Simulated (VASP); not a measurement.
# AlN in VASP: a series of runs

AlN is run at these levels: PBE; tasks: single point.

All numbers are computed with VASP 6.6.1; they aren't measurements. Logs are shortened: lines on timing, memory, paths and dates and some standing lists are left out, and cuts for length are marked.

### Step 1. The cell of the first run

The cell holds a slab with vacuum, 2 atoms: a = 3.082 Å, b = 3.082 Å, c = 28.000 Å, α = 90.00°, β = 90.00°, γ = 120.00°.

### Step 2. Single point, PBE

File INCAR:

```
  PREC = Accurate
  ENCUT = 520
  EDIFF = 1E-6
  ISMEAR = 0
  SIGMA = 0.02
  LREAL = F
  LASPH = T
  NELM = 120
  ALGO = Normal
  ISIF = 2
  LWAVE = F
  LCHARG = F
  LDIPOL = T
  IDIPOL = 3
  DIPOL = 0.5 0.5 0.500
  GGA = PE
  NBANDS = 11
  GGA_COMPAT = F
  NELMDL = -8
```

File KPOINTS:

```
Automatic mesh
0
Gamma
  9 9 1
```

File POSCAR:

```
AlN
1.0
    3.0820000000      0.0000000000      0.0000000000
   -1.5410000000      2.6690902944      0.0000000000
    0.0000000000      0.0000000000     28.0000000000
Al N
1 1
Direct
    0.3333333333      0.6666666667      0.5000000000
    0.6666666667      0.3333333333      0.5000000000
```

Potentials or basis: VASP PAW PBE potentials, release 64 (Al, N).

Started as:

```console
cat potpaw_PBE.64/Al/POTCAR potpaw_PBE.64/N/POTCAR > POTCAR
mpirun -np 1 vasp_std > vasp.out
```

OUTCAR:

```text
PREC = Accurate
   ENCUT = 520
   EDIFF = 1E-6
   ISMEAR = 0
   LREAL = F
   LASPH = T
   NELM = 120
   ISIF = 2
   GGA = PE
   NELMDL = -8

 ion  position               nearest neighbor table
   1  0.333  0.667  0.500-   2 1.78   2 1.78   2 1.78
   2  0.667  0.333  0.500-   1 1.78   1 1.78   1 1.78

  LATTYP: Found a hexagonal cell.
 ALAT       =     3.0820000000
 C/A-ratio  =     9.0850097339

  Lattice vectors:

 A1 = (   3.0820000000,   0.0000000000,   0.0000000000)
 A2 = (  -1.5410000000,   2.6690902944,   0.0000000000)
 A3 = (   0.0000000000,   0.0000000000,  28.0000000000)

Analysis of symmetry for initial positions (statically):
=====================================================================
 Subroutine PRICEL returns:
 Original cell was already a primitive cell.

 Routine SETGRP: Setting up the symmetry group for a
 hexagonal supercell.

 Subroutine GETGRP returns: Found 12 space group operations
 (whereof 12 operations were pure point group operations)
 out of a pool of 24 trial point group operations.

The static configuration has the point symmetry D_3h.

Analysis of symmetry for dynamics (positions and initial velocities):
=====================================================================
 Subroutine PRICEL returns:
 Original cell was already a primitive cell.

 Routine SETGRP: Setting up the symmetry group for a
 hexagonal supercell.

 Subroutine GETGRP returns: Found 12 space group operations
 (whereof 12 operations were pure point group operations)
 out of a pool of 24 trial point group operations.

The dynamic configuration has the point symmetry D_3h.

 Subroutine INISYM returns: Found 12 space group operations
 (whereof 12 operations are pure point group operations),
 and found     1 'primitive' translations

----------------------------------------------------------------------------------------

                                     Primitive cell

  volume of cell :     230.3318

  direct lattice vectors                    reciprocal lattice vectors
     3.082000000  0.000000000  0.000000000     0.324464633  0.187329743  0.000000000
    -1.541000000  2.669090294  0.000000000     0.000000000  0.374659487  0.000000000
     0.000000000  0.000000000 28.000000000     0.000000000  0.000000000  0.035714286

  length of vectors
     3.082000000  3.082000000 28.000000000     0.374659487  0.374659487  0.035714286

  position of ions in fractional coordinates (direct lattice)
     0.333333333  0.666666667  0.500000000
     0.666666667  0.333333333  0.500000000

  ion indices of the primitive-cell ions
   primitive index   ion index
                 1           1
                 2           2

----------------------------------------------------------------------------------------

 KPOINTS: Automatic mesh

Automatic generation of k-mesh.
 Grid dimensions read from file:
 generate k-points for:    9    9    1

 Generating k-lattice:

  Cartesian coordinates                     Fractional coordinates (reciprocal lattice)
     0.036051626  0.020814416  0.000000000     0.111111111  0.000000000  0.000000000
     0.000000000  0.041628832  0.000000000     0.000000000  0.111111111  0.000000000
     0.000000000  0.000000000  0.035714286     0.000000000  0.000000000  1.000000000

  Length of vectors
     0.041628832  0.041628832  0.035714286

  Shift w.r.t. Gamma in fractional coordinates (k-lattice)
     0.000000000  0.000000000  0.000000000

 Subroutine IBZKPT returns following result:
 ===========================================

 Found     12 irreducible k-points:

 Following reciprocal coordinates:
            Coordinates               Weight
  0.000000  0.000000  0.000000      1.000000
  0.111111  0.000000  0.000000      6.000000
  0.222222 -0.000000  0.000000      6.000000
  0.333333  0.000000  0.000000      6.000000
  0.444444 -0.000000  0.000000      6.000000
  0.111111  0.111111  0.000000      6.000000
  0.222222  0.111111  0.000000     12.000000
  0.333333  0.111111  0.000000     12.000000
  0.444444  0.111111  0.000000      6.000000
  0.222222  0.222222  0.000000      6.000000
  0.333333  0.222222  0.000000     12.000000
  0.333333  0.333333  0.000000      2.000000
   k-points           NKPTS =     12   k-points in BZ     NKDIM =     12   number of bands    NBANDS=     11
   number of dos      NEDOS =    301   number of ions     NIONS =      2
   total plane-waves  NPLWV = 120960
   dimension x,y,z NGX =    24 NGY =   24 NGZ =  210
   dimension x,y,z NGXF=    48 NGYF=   48 NGZF=  420
   ions per type =               1   1
   NGX,Y,Z   is equivalent  to a cutoff of  12.95, 12.95, 12.47 a.u.
   NGXF,Y,Z  is equivalent  to a cutoff of  25.89, 25.89, 24.94 a.u.
 SYSTEM =  unknown system
   PREC   = accura    normal or accurate (medium, high low for compatibility)
   ISTART =      0    job   : 0-new  1-cont  2-samecut
   ICHARG =      2    charge: 1-file 2-atom 10-const
   ISPIN  =      1    spin polarized calculation?
   LNONCOLLINEAR =      F non collinear calculations
   LSORBIT =      F    spin-orbit coupling
   LASPH  =      T    aspherical Exc in radial PAW
   ENCUT  =  520.0 eV  38.22 Ry    6.18 a.u.   5.73  5.73 52.06*2*pi/ulx,y,z
   NELM   =    120;   NELMIN=  2; NELMDL= -8     # of ELM steps
   EDIFF  = 0.1E-05   stopping-criterion for ELM
   LREAL  =      F    real-space projection
   EDIFFG = 0.1E-04   stopping-criterion for IOM
   NSW    =      0    number of steps for IOM
   IBRION =     -1    ionic relax: 0-MD 1-quasi-New 2-CG
   NFREE  =      0    steps in history (QN), initial steepest desc. (CG)
   ISIF   =      2    stress and relaxation
   ISYM   =      2    0-nonsym 1-usesym 2-fastsym
   POTIM  = 0.5000    time-step for ionic-motion
   TEBEG  =    0.0;   TEEND  =   0.0 temperature during run
   PSTRESS=    0.0 pullay stress
   NELECT =       8.0000    total number of electrons
   NUPDOWN=      -1.0000    fix difference up-down
   EMIN   =  10.00;   EMAX   =-10.00  energy-range for DOS
   EFERMI =   0.00;   METHOD = LEGACY
   ISMEAR =     0;   SIGMA  =   0.02  broadening in eV -4-tet -1-fermi 0-gaus
   EFERMI_NEDOS =   21; number of points for ismear=-14 and -15
   IALGO  =     38    algorithm
   IMIX   =      4    mixing-type and parameters
     AMIX     =   0.40;   BMIX     =  1.00
     AMIX_MAG =   1.60;   BMIX_MAG =  1.00
  volume/ion in A,a.u.               =     115.17       777.18
  Fermi-wavevector in a.u.,A,eV,Ry     =   0.534138  1.009375  3.881789  0.285303
  Thomas-Fermi vector in A             =   1.558406
   LORBIT       =      0    0 simple, 1 ext, 2 COOP (PROOUT), +10 PAW based schemes
   GGA     = PE    functional components
   LHFCALC =     F    Hartree Fock is set to
   AEXX    =    0.0000 exact exchange contribution
   IVDW    =     0    specifies the selected vdW correction
   LEPSILON=     F    determine dielectric tensor
   LRPA    =     F    only Hartree local field effects (RPA)
 non-spin polarized calculation
 Gauss-broadening in eV      SIGMA  =   0.02
  energy-cutoff  :      520.00
  volume of cell :      230.33
 maximum number of plane-waves:      6230
 NGX is ok and might be reduce to    24
   NGX = 11   NGY = 11   NGZ =105

 dipolmoment           0.000000      0.000000      0.000000 electrons x Angstroem

 number of electron       7.9999997 magnetization

 dipolmoment           0.000000      0.000000     -0.000000 electrons x Angstroem

 Free energy of the ion-electron system (eV)
  ---------------------------------------------------
  ext. energy  EPLUGINS =         0.00000000
  ---------------------------------------------------
  free energy    TOTEN  =       -13.84546269 eV

  energy without entropy =      -13.84546269  energy(sigma->0) =      -13.84546269

 E-fermi :  -4.1597     XC(G=0):  -1.5199

 val. band max:       -4.3011260260   @ k =   0.3333   0.3333   0.0000
 cond. band min:      -1.2736539354   @ k =   0.0000   0.0000   0.0000
 fundamental gap:      3.0274720906
 Fermi energy:        -4.1597290215

 k-point     1 :       0.0000    0.0000    0.0000
  band No.  band energies     occupation
      1     -18.0961      2.00000
      2      -6.6420      2.00000
      3      -4.9652      2.00000
      4      -4.9652      2.00000
      5      -1.2737      0.00000
      6       0.5866      0.00000
      7       1.0085      0.00000
      8       1.3835      0.00000
      9       1.3857      0.00000
     10       2.2566      0.00000
     11       2.3067      0.00000

 k-point     2 :       0.1111    0.0000    0.0000
  band No.  band energies     occupation
      1     -17.9579      2.00000
      2      -6.4684      2.00000
      3      -5.6092      2.00000
      4      -5.0623      2.00000
      5      -0.8539      0.00000
      6       0.7963      0.00000
      7       1.2749      0.00000
      8       1.6303      0.00000
      9       1.6709      0.00000
     10       2.5238      0.00000
     11       2.5538      0.00000

 k-point     3 :       0.2222   -0.0000    0.0000
  band No.  band energies     occupation
      1     -17.5774      2.00000
      2      -6.9325      2.00000
      3      -5.9769      2.00000
      4      -5.2939      2.00000
      5       0.0554      0.00000
      6       1.3285      0.00000
      7       2.0612      0.00000
      8       2.3457      0.00000
      9       2.4738      0.00000
     10       3.1176      0.00000
     11       3.3583      0.00000
[... 99 lines left out ...]
 k-point    11 :       0.3333    0.2222    0.0000
  band No.  band energies     occupation
      1     -16.5284      2.00000
      2      -8.6077      2.00000
      3      -7.0588      2.00000
      4      -4.4678      2.00000
      5       1.6693      0.00000
      6       3.3278      0.00000
      7       4.6770      0.00000
      8       4.8279      0.00000
      9       5.9349      0.00000
     10       5.9876      0.00000
     11       6.2152      0.00000

 k-point    12 :       0.3333    0.3333    0.0000
  band No.  band energies     occupation
      1     -16.4221      2.00000
      2      -8.1058      2.00000
      3      -7.9630      2.00000
      4      -4.3011      2.00000
      5       1.9144      0.00000
      6       4.0625      0.00000
      7       4.1075      0.00000
      8       5.0816      0.00000
      9       6.5360      0.00000
     10       7.3761      0.00000
     11       7.8501      0.00000

------------------------ aborting loop because EDIFF is reached ----------------------------------------

 vacuum level on the upper side and lower side of the slab       (xc-potential included)        -0.010        -0.010

  FORCE on cell =-STRESS in cart. coord.  units (eV):
  Direction    XX          YY          ZZ          XY          YZ          ZX
  --------------------------------------------------------------------------------------
  -------------------------------------------------------------------------------------
  Total        1.6372099      1.6372099     -0.0115595      0.0000000     -0.0000000      0.0000000
  in kB       11.3883553     11.3883553     -0.0804075      0.0000000     -0.0000000      0.0000000
  external PRESSURE =       7.5654344 kB  Pullay stress =       0.0000000 kB

 VOLUME and BASIS-vectors are now :
 -----------------------------------------------------------------------------
  energy-cutoff  :      520.00
  volume of cell :      230.33
      direct lattice vectors                 reciprocal lattice vectors
     3.082000000  0.000000000  0.000000000     0.324464633  0.187329743  0.000000000
    -1.541000000  2.669090294  0.000000000     0.000000000  0.374659487  0.000000000
     0.000000000  0.000000000 28.000000000     0.000000000  0.000000000  0.035714286

 POSITION                                       TOTAL-FORCE (eV/Angst)
 -----------------------------------------------------------------------------------
     -0.00000      1.77939     14.00000         0.000000      0.000000      0.000000
      1.54100      0.88970     14.00000        -0.000000     -0.000000      0.000000
 -----------------------------------------------------------------------------------
    total drift:                               -0.000001      0.000000      0.000000

  FREE ENERGIE OF THE ION-ELECTRON SYSTEM (eV)
  ---------------------------------------------------
  free  energy   TOTEN  =       -13.8454626915 eV

  energy  without entropy=      -13.8454626915  energy(sigma->0) =      -13.84546269

 vacuum level on the upper side and lower side of the slab         1.011         1.011
```

Run time: 62 s. Hardware: 1 thread of Intel Xeon Platinum 8375C at 2.90GHz (Ice Lake), shared host; peak memory 0.33 GiB.

Results:

```yaml
Free_energy: -13.8455 eV
Band_gap_on_the_k_mesh: 3.03 eV (least direct gap 3.69 eV)
```

### Step 3. Single point, PBE

This run uses another cell than the first one.

File INCAR:

```
PREC = Accurate ; ENCUT = 520
EDIFF = 1E-6 ; ISMEAR = 0
SIGMA = 0.02 ; LREAL = False
LASPH = True ; NELM = 120
ALGO = Normal ; ISIF = 2
LWAVE = False ; LCHARG = True
LDIPOL = True ; IDIPOL = 3
DIPOL = 0.5 0.5 0.500 ; GGA = PE
LELF = True ; LVHAR = True
LVACPOTAV = True ; NBANDS = 11
GGA_COMPAT = False ; NELMDL = -8
```

File KPOINTS:

```
regular mesh
0
Gamma
  9 9 1
```

File POSCAR:

```
AlN
1.0
    3.1320000000      0.0000000000      0.0000000000
   -1.5660000000      2.7123915646      0.0000000000
    0.0000000000      0.0000000000     28.0000000000
Al N
1 1
Direct
    0.3333333333      0.6666666667      0.5000000000
    0.6666666667      0.3333333333      0.5000000000
```

Potentials or basis: VASP PAW PBE potentials, release 64 (Al, N).

Started as:

```console
cat potpaw_PBE.64/Al/POTCAR potpaw_PBE.64/N/POTCAR > POTCAR
mpirun -np 1 vasp_std > vasp.out
```

It took 66 s on 1 thread of Intel Xeon Platinum 8375C at 2.90GHz (Ice Lake), shared host; peak memory 0.34 GiB.

The run converged. Its results:

- Free energy: -13.8684 eV
- Band gap on the k mesh: 2.89 eV (least direct gap 3.61 eV)

Levels at points of the mesh, in eV from the valence-band top:
```tsv
k point	band 2	band 3	band 4	band 5	band 6	band 7
(0.00, 0.00, 0.00)	-2.25	-0.72	-0.72	2.89	4.86	5.29
```
